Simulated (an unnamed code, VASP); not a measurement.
**BAs: VASP beside the unnamed code**

```
CELL_PARAMETERS angstrom
0.00000 2.38850 2.36462
2.38850 0.00000 2.36462
2.38850 2.38850 0.00000
ATOMIC_POSITIONS crystal
B 0.00000 0.00000 0.00000
As 0.25000 0.25000 0.25000
```

Change from the starting cell: z stretched by -1 %, ions relaxed.

Alike in both runs: functional PBE; k mesh 16 × 16 × 16; occupations fermi-dirac, width 0.02 eV; no spin polarisation.

The unnamed code relaxed the structure, and its values are those at the end. VASP's run is a single point on that final structure, the one shown.

|  | VASP | unnamed code |
| --- | --- | --- |
| version | VASP 6.6.1 | unnamed code |
| potentials or method | VASP PAW PBE potentials, release 64 (B, As_d) | plane-wave PAW, scalar-relativistic |
| plane-wave cutoff (eV) | 560 | 420 |
| valence electrons in the cell | 18 | 18 |

|  | VASP | unnamed code | unnamed code less VASP |
| --- | --- | --- | --- |
| gap on the k mesh at the Fermi level (eV) | 1.04 | 1.04 | -0.002 |
| pressure (GPa) | 4.0 | 4.2 | +0.24 |

The unnamed code's warnings: stress scf threshold loose.

Cost of the runs:

- unnamed code: 11 s of wall time on 1 thread of an Intel Xeon 6975P-C (Granite Rapids), started by `dft run input.yaml --threads 1 --pin off --max-ram 3072MiB --backend cpu --events-out ev --progress --plain --runs-dir out`.

Each run was timed once on a shared host, so it is rough. The unnamed code's time covers its whole relaxation. The unnamed code was a development build. These times show the scale of the cost.
